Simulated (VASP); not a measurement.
# Si (Fd-3m) in VASP: notebook

Runs on Si. Level: LDA. Tasks: vibrations by perturbation theory.

Program: VASP 6.6.1. These are calculated values, not measurements. Logs are shortened: lines on timing, memory, paths and dates and some standing lists are left out, and cuts for length are marked.

**1. The cell of the first run**

Symmetry: Fd-3m, No. 227, cubic system. Conventional cell: a = 5.372 Å, b = 5.372 Å, c = 5.372 Å, α = 90.00°, β = 90.00°, γ = 90.00°. Si (site symmetry -43m) has 4 Si at 2.33 Å within 3.1 Å.

**2. Vibrations by perturbation theory, LDA**

Contents of INCAR:

```
PREC = Accurate ; ENCUT = 500
EDIFF = 1E-8 ; ISMEAR = -1
SIGMA = 0.1 ; LREAL = False
LASPH = True ; NELM = 120
ALGO = Normal ; ISIF = 2
LWAVE = False ; LCHARG = False
GGA = CA ; NBANDS = 11
IBRION = 8 ; NSW = 1
GGA_COMPAT = False
```

Contents of KPOINTS:

```
regular mesh
0
Gamma
  8 8 8
```

Contents of POSCAR:

```
Si
1.0
    0.0000000000      2.6861484289      2.6861484289
    2.6861484289      0.0000000000      2.6861484289
    2.6861484289      2.6861484289      0.0000000000
Si
2
Direct
    0.7500000000      0.7500000000      0.7500000000
    0.5000000000      0.5000000000      0.5000000000
```

Potentials or basis: VASP PAW LDA potentials, release 64 (Si).

Command:

```
> cat potpaw_LDA.64/Si/POTCAR > POTCAR
> mpirun -np 1 vasp_std > vasp.out
```

OUTCAR:

```text
PREC = Accurate
   ENCUT = 500
   EDIFF = 1E-8
   ISMEAR = -1
   LREAL = False
   LASPH = True
   NELM = 120
   ISIF = 2
   GGA = CA
   IBRION = 8
   NSW = 1

 ion  position               nearest neighbor table
   1  0.750  0.750  0.750-   2 2.33   2 2.33   2 2.33   2 2.33
   2  0.500  0.500  0.500-   1 2.33   1 2.33   1 2.33   1 2.33

  LATTYP: Found a face centered cubic cell.
 ALAT       =     5.3722968578

  Lattice vectors:

 A1 = (   0.0000000000,   2.6861484289,   2.6861484289)
 A2 = (   2.6861484289,   0.0000000000,   2.6861484289)
 A3 = (   2.6861484289,   2.6861484289,   0.0000000000)

Analysis of symmetry for initial positions (statically):
=====================================================================
 Subroutine PRICEL returns:
 Original cell was already a primitive cell.

 Routine SETGRP: Setting up the symmetry group for a
 face centered cubic supercell.

 Subroutine GETGRP returns: Found 48 space group operations
 (whereof 24 operations were pure point group operations)
 out of a pool of 48 trial point group operations.

The static configuration has the point symmetry T_d .
 The point group associated with its full space group is O_h .

Analysis of symmetry for dynamics (positions and initial velocities):
=====================================================================
 Subroutine PRICEL returns:
 Original cell was already a primitive cell.

 Routine SETGRP: Setting up the symmetry group for a
 face centered cubic supercell.

 Subroutine GETGRP returns: Found 48 space group operations
 (whereof 24 operations were pure point group operations)
 out of a pool of 48 trial point group operations.

The dynamic configuration has the point symmetry T_d .
 The point group associated with its full space group is O_h .

 Subroutine INISYM returns: Found 48 space group operations
 (whereof 24 operations are pure point group operations),
 and found     1 'primitive' translations

----------------------------------------------------------------------------------------

                                     Primitive cell

  volume of cell :      38.7632

  direct lattice vectors                    reciprocal lattice vectors
     0.000000000  2.686148429  2.686148429    -0.186140123  0.186140123  0.186140123
     2.686148429  0.000000000  2.686148429     0.186140123 -0.186140123  0.186140123
     2.686148429  2.686148429  0.000000000     0.186140123  0.186140123 -0.186140123

  length of vectors
     3.798787539  3.798787539  3.798787539     0.322404151  0.322404151  0.322404151

  position of ions in fractional coordinates (direct lattice)
     0.750000000  0.750000000  0.750000000
     0.500000000  0.500000000  0.500000000

  ion indices of the primitive-cell ions
   primitive index   ion index
                 1           1
                 2           2

----------------------------------------------------------------------------------------

 KPOINTS: regular mesh

Automatic generation of k-mesh.
 Grid dimensions read from file:
 generate k-points for:    8    8    8

 Generating k-lattice:

  Cartesian coordinates                     Fractional coordinates (reciprocal lattice)
    -0.023267515  0.023267515  0.023267515     0.125000000  0.000000000  0.000000000
     0.023267515 -0.023267515  0.023267515     0.000000000  0.125000000  0.000000000
     0.023267515  0.023267515 -0.023267515     0.000000000  0.000000000  0.125000000

  Length of vectors
     0.040300519  0.040300519  0.040300519

  Shift w.r.t. Gamma in fractional coordinates (k-lattice)
     0.000000000  0.000000000  0.000000000

 Subroutine IBZKPT returns following result:
[... 76 lines left out ...]
   AEXX    =    0.0000 exact exchange contribution
   IVDW    =     0    specifies the selected vdW correction
   LEPSILON=     F    determine dielectric tensor
   LRPA    =     F    only Hartree local field effects (RPA)
 non-spin polarized calculation
  energy-cutoff  :      500.00
  volume of cell :       38.76
 maximum number of plane-waves:       995
   NGX = 13   NGY = 13   NGZ = 13

--------------------------------------- Ionic step        1  -------------------------------------------

 number of electron       8.0000001 magnetization

 Free energy of the ion-electron system (eV)
  ---------------------------------------------------
  ext. energy  EPLUGINS =         0.00000000
  ---------------------------------------------------
  free energy    TOTEN  =       -11.91245888 eV

  energy without entropy =      -11.91039376  energy(sigma->0) =      -11.91142632

 E-fermi :   6.2928     XC(G=0):  -9.7280

 val. band max:        6.1058678919   @ k =   0.0000   0.0000   0.0000
 cond. band min:       6.5696590267   @ k =   0.3750   0.3750   0.0000
 fundamental gap:      0.4637911348
 Fermi energy:         6.2928038798

 k-point     1 :       0.0000    0.0000    0.0000
  band No.  band energies     occupation
      1      -6.0758      2.00000
      2       6.1059      1.73277
      3       6.1059      1.73277
      4       6.1059      1.73277
      5       8.6433      0.00000
      6       8.6433      0.00000
      7       8.6433      0.00000
      8       9.6902      0.00000
      9      13.8499      0.00000
     10      13.8499      0.00000
     11      13.9226      0.00000
[... 309 lines left out ...]
 k-point    24 :      -0.3750    0.2500    0.1250
  band No.  band energies     occupation
      1      -3.1027      2.00000
      2      -0.8133      2.00000
      3       2.5446      2.00000
      4       3.8674      2.00000
      5       9.1351      0.00000
      6       9.1613      0.00000
      7      12.0477      0.00000
      8      13.2207      0.00000
      9      13.5465      0.00000
     10      16.6973      0.00000
     11      17.9204      0.00000

 [... further k-points ...]

------------------------ aborting loop because EDIFF is reached ----------------------------------------

  FORCE on cell =-STRESS in cart. coord.  units (eV):
  Direction    XX          YY          ZZ          XY          YZ          ZX
  --------------------------------------------------------------------------------------
  -------------------------------------------------------------------------------------
  Total        0.4109022      0.4109022      0.4109022     -0.0000000      0.0000000     -0.0000000
  in kB       16.9835709     16.9835709     16.9835709     -0.0000000      0.0000000     -0.0000000
  external PRESSURE =      16.9835709 kB  Pullay stress =       0.0000000 kB

 VOLUME and BASIS-vectors are now :
 -----------------------------------------------------------------------------
  energy-cutoff  :      500.00
  volume of cell :       38.76
      direct lattice vectors                 reciprocal lattice vectors
     0.000000000  2.686148429  2.686148429    -0.186140123  0.186140123  0.186140123
     2.686148429  0.000000000  2.686148429     0.186140123 -0.186140123  0.186140123
     2.686148429  2.686148429  0.000000000     0.186140123  0.186140123 -0.186140123

 POSITION                                       TOTAL-FORCE (eV/Angst)
 -----------------------------------------------------------------------------------
      4.02922      4.02922      4.02922         0.000000      0.000000     -0.000000
      2.68615      2.68615      2.68615        -0.000000     -0.000000      0.000000
 -----------------------------------------------------------------------------------
    total drift:                               -0.000000      0.000000     -0.000000

  FREE ENERGIE OF THE ION-ELECTRON SYSTEM (eV)
  ---------------------------------------------------
  free  energy   TOTEN  =       -11.9124588775 eV

  energy  without entropy=      -11.9103937559  energy(sigma->0) =      -11.91142632

[... ionic steps 2 to 3 ...]

--------------------------------------- Ionic step        4  -------------------------------------------

 Free energy of the ion-electron system (eV)
  ---------------------------------------------------
  ---------------------------------------------------
  free energy    TOTEN  =        -0.01780576 eV

  energy without entropy =       -0.01780576

------------------------ aborting loop because EDIFF is reached ----------------------------------------

 INTERNAL STRAIN TENSOR  FOR ION    1  DIRECTION 1   (eV/Angst):
 -----------------------------------------------------------------------------
     0.00431  0.00000  0.00000
     0.00000 -0.00112-10.50730
     0.00000-10.50730 -0.00112

 INTERNAL STRAIN TENSOR FOR ION    2 for displacements in x,y,z  (eV/Angst):
          X           Y           Z          XY          YZ          ZX
  --------------------------------------------------------------------------------
  x    -0.00000     0.00000     0.00000     0.00000    10.50730     0.00000
  y    -0.00000     0.00000    -0.00000     0.00000     0.00000    10.50730
  z     0.00000     0.00000    -0.00000    10.50730     0.00000     0.00000

 SECOND DERIVATIVES (NOT SYMMETRIZED)
 ------------------------------------
               1X          1Y          1Z          2X          2Y          2Z
  1X   -13.746665    0.000000    0.000000   13.746665    0.000000    0.000000
  1Y     0.000000  -13.746665    0.000000    0.000000   13.746665    0.000000
  1Z     0.000000    0.000000  -13.746665    0.000000    0.000000   13.746665
  2X    13.746665    0.000000    0.000000  -13.746665    0.000000    0.000000
  2Y     0.000000   13.746665    0.000000    0.000000  -13.746665    0.000000
  2Z     0.000000    0.000000   13.746665    0.000000    0.000000  -13.746665

 Eigenvectors and eigenvalues of the dynamical matrix
 ----------------------------------------------------

   1 f  =   15.467751 THz    97.186748 2PiTHz  515.948647 cm-1    63.969451 meV
             X         Y         Z           dx          dy          dz
      4.029223  4.029223  4.029223     0.000000   -0.707107    0.000000
      2.686148  2.686148  2.686148     0.000000    0.707107    0.000000
[... 21 lines left out ...]
   6 f  =    0.000000 THz     0.000000 2PiTHz    0.000000 cm-1     0.000000 meV
             X         Y         Z           dx          dy          dz
      4.029223  4.029223  4.029223     0.000000    0.000000    0.707107
      2.686148  2.686148  2.686148     0.000000    0.000000    0.707107

--------------------------------------------------------------------------------------------------------

 ELASTIC MODULI CONTR FROM IONIC RELAXATION (kBar)
 Direction    XX          YY          ZZ          XY          YZ          ZX
 --------------------------------------------------------------------------------
 XX          -0.0000      0.0000      0.0000     -0.0000      0.0000      0.0000
 YY           0.0000     -0.0000      0.0000     -0.0000     -0.0000     -0.0000
 ZZ           0.0000      0.0000     -0.0000      0.0000     -0.0000      0.0000
 XY          -0.0000     -0.0000      0.0000   -331.9523      0.0000      0.0000
 YZ           0.0000     -0.0000     -0.0000      0.0000   -331.9523      0.0000
 ZX           0.0000     -0.0000      0.0000      0.0000      0.0000   -331.9523
 --------------------------------------------------------------------------------
```

Run time: 77 s. Hardware: 1 thread of Intel Xeon (Emerald Rapids), shared host; peak memory 0.19 GiB.

What came out:

```
Highest phonon frequency at Γ : 516 cm⁻¹
```

Phonon frequencies in cm⁻¹ (negative: imaginary):
```
              q point        frequencies
(0.000, 0.000, 0.000)  0 0 0 516 516 516
```

Caveat: the cell stands under pressure or tension, which shifts response properties.

**3. Vibrations by perturbation theory, LDA**

This run uses another cell than the first one, of 19.98 Å³/atom.

Contents of INCAR:

```
PREC = Accurate
ENCUT = 500
EDIFF = 1E-8
ISMEAR = -1
SIGMA = 0.1
LREAL = False
LASPH = True
NELM = 120
ALGO = Normal
ISIF = 2
LWAVE = False
LCHARG = True
GGA = CA
NBANDS = 11
IBRION = 8
NSW = 1
GGA_COMPAT = False
```

KPOINTS is that of step 2.

Contents of POSCAR:

```
Si
1.0
    0.0000000000      2.7135600000      2.7135600000
    2.7135600000      0.0000000000      2.7135600000
    2.7135600000      2.7135600000      0.0000000000
Si
2
Direct
    0.7500000000      0.7500000000      0.7500000000
    0.5000000000      0.5000000000      0.5000000000
```

Potentials or basis: VASP PAW LDA potentials, release 64 (Si).

Command:

```
> cat potpaw_LDA.64/Si/POTCAR > POTCAR
> mpirun -np 1 vasp_std > vasp.out
```

OUTCAR:

```text
PREC = Accurate
   ENCUT = 500
   EDIFF = 1E-8
   ISMEAR = -1
   LREAL = False
   LASPH = True
   NELM = 120
   ISIF = 2
   GGA = CA
   IBRION = 8
   NSW = 1

 ion  position               nearest neighbor table
   1  0.750  0.750  0.750-   2 2.35   2 2.35   2 2.35   2 2.35
   2  0.500  0.500  0.500-   1 2.35   1 2.35   1 2.35   1 2.35

  LATTYP: Found a face centered cubic cell.
 ALAT       =     5.4271200000

  Lattice vectors:

 A1 = (   0.0000000000,   2.7135600000,   2.7135600000)
[... 586 lines left out ...]
  1X   -12.983968    0.000000    0.000000   12.983968    0.000000    0.000000
  1Y     0.000000  -12.983968    0.000000    0.000000   12.983968    0.000000
  1Z     0.000000    0.000000  -12.983968    0.000000    0.000000   12.983968
  2X    12.983968    0.000000    0.000000  -12.983968    0.000000    0.000000
  2Y     0.000000   12.983968    0.000000    0.000000  -12.983968    0.000000
  2Z     0.000000    0.000000   12.983968    0.000000    0.000000  -12.983968

 Eigenvectors and eigenvalues of the dynamical matrix
 ----------------------------------------------------

   1 f  =   15.032535 THz    94.452203 2PiTHz  501.431394 cm-1    62.169541 meV
             X         Y         Z           dx          dy          dz
      4.070340  4.070340  4.070340     0.000000   -0.707107    0.000000
      2.713560  2.713560  2.713560     0.000000    0.707107    0.000000
[... 21 lines left out ...]
   6 f  =    0.000000 THz     0.000000 2PiTHz    0.000000 cm-1     0.000000 meV
             X         Y         Z           dx          dy          dz
      4.070340  4.070340  4.070340     0.000000    0.000000    0.707107
      2.713560  2.713560  2.713560     0.000000    0.000000    0.707107

--------------------------------------------------------------------------------------------------------

 ELASTIC MODULI CONTR FROM IONIC RELAXATION (kBar)
 Direction    XX          YY          ZZ          XY          YZ          ZX
 --------------------------------------------------------------------------------
 XX          -0.0000      0.0000      0.0000     -0.0000      0.0000     -0.0000
 YY           0.0000     -0.0000     -0.0000     -0.0000     -0.0000      0.0000
 ZZ           0.0000     -0.0000     -0.0000      0.0000     -0.0000     -0.0000
 XY          -0.0000     -0.0000      0.0000   -256.6143      0.0000      0.0000
 YZ           0.0000     -0.0000     -0.0000      0.0000   -256.6143      0.0000
 ZX          -0.0000      0.0000     -0.0000      0.0000      0.0000   -256.6143
 --------------------------------------------------------------------------------
```

OSZICAR:

```text
N       E                     dE             d eps       ncg     rms          rms(c)
DAV:   1     0.747280380990E+01    0.74728E+01   -0.32539E+03   646   0.572E+02
DAV:   2    -0.116314843648E+02   -0.19104E+02   -0.18119E+02   869   0.870E+01
DAV:   3    -0.121724309611E+02   -0.54095E+00   -0.53989E+00   792   0.130E+01
[... 21 lines left out ...]
RMM:   5    -0.176926164783E-01    0.23145E-04    0.29420E-06  3513   0.655E-03    0.186E-03
RMM:   6    -0.176932559752E-01   -0.63950E-06    0.15291E-07  3558   0.918E-04    0.118E-03
RMM:   7    -0.176927533846E-01    0.50259E-06    0.11778E-07  3586   0.298E-04    0.494E-05
RMM:   8    -0.176929588408E-01   -0.20546E-06    0.48285E-08  3706   0.584E-05    0.232E-05
RMM:   9    -0.176929279893E-01    0.30851E-07    0.13928E-08  3793   0.277E-05    0.453E-06
RMM:  10    -0.176929283061E-01   -0.31676E-09    0.81538E-08  3840   0.177E-05    0.317E-06
 Linear response finished
```

stdout:

```text
POSCAR found type information on POSCAR Si
 POSCAR found :  1 types and       2 ions
 scaLAPACK will be used
 LDA part: xc-table for (Slater(with rela. corr.)+CA(PZ))
 , standard interpolation
 POSCAR, INCAR and KPOINTS ok, starting setup
 FFT: planning ... GRIDC
 FFT: planning ... GRID_SOFT
 FFT: planning ... GRID
 WAVECAR not read
 entering main loop
 Linear response reoptimize wavefunctions to high precision
 Linear response DOF=           1
 Linear response progress:
 first order change of Fermi-energy   0.10557E-03
 force on displaced ion       1 direction 1 : -12.984  -0.000  -0.000
 Linear response finished
```

It took 60 s on 1 thread of Intel Xeon 8481C, shared host; peak memory 0.2 GiB.

Results:

```yaml
Highest_phonon_frequency_at_Γ: 501 cm⁻¹
```

Phonon frequencies in cm⁻¹ (negative: imaginary):
```tsv
q point	frequencies
(0.000, 0.000, 0.000)	0 0 0 501 501 501
```

Caveat: the cell stands under pressure or tension, which shifts response properties.

(Continued in part 2 of 2.)
